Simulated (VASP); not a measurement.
A run of VASP 6.6.1 is set up as follows.

The input INCAR:

```
SYSTEM = CaF2
  PREC = Accurate
  ENCUT = 600
  EDIFF = 1E-6
  ISMEAR = 0
  SIGMA = 0.05
  LREAL = .False.
  LASPH = .True.
  NELM = 120
  ALGO = Normal
  ISIF = 2
  LWAVE = .False.
  LCHARG = .True.
  GGA = PE
  LELF = .True.
  LVHAR = .True.
  NBANDS = 33
  GGA_COMPAT = .False.
```

File KPOINTS:

```
Automatic mesh
0
Gamma
  6 6 4
  0 0 0
```

POSCAR

```
CaF2
1.0
    3.4992026003      0.1373799292      0.0056744653
    0.1615477628      4.2592529079     -0.0578363937
    0.0095789119     -0.0830261262      5.9008610889
Ca F
2 4
Direct
   -0.0001489665      0.1447836732      0.7030636853
    0.0005965093      0.8592829321      0.2033290744
    0.4970059409      0.0837910768      0.9797820289
   -0.0004042032      0.6330941430      0.8493910733
   -0.0004039399      0.3682697117      0.3490150157
    0.5033546593      0.9107784632      0.4814191224
```

Potentials or basis: VASP PAW PBE potentials, release 64 (Ca_sv, F).

Run with:

```console
$ cat potpaw_PBE.64/Ca_sv/POTCAR potpaw_PBE.64/F/POTCAR > POTCAR
$ mpirun -np 1 vasp_std > vasp.out
```

Problem. What does it give for the pressure?

Solution. 0.1 GPa.

Problem. What does it give for the largest force?

Solution. 0.307 eV/Å.

Problem. What does it give for the band gap on the k mesh?

Solution. 6.27 eV (least direct gap 6.45 eV).

Stress tensor (GPa, compression positive):
```
 1.18 -1.97 -0.13
-1.97 -2.10  1.38
-0.13  1.38  1.06
```

A k mesh can miss the band edges.

The PBE single point behind this (6 atoms in its input) needed 5.3 min (wall time) on one MPI rank of virtual AMD Turin. The host was shared, so the time is rough.
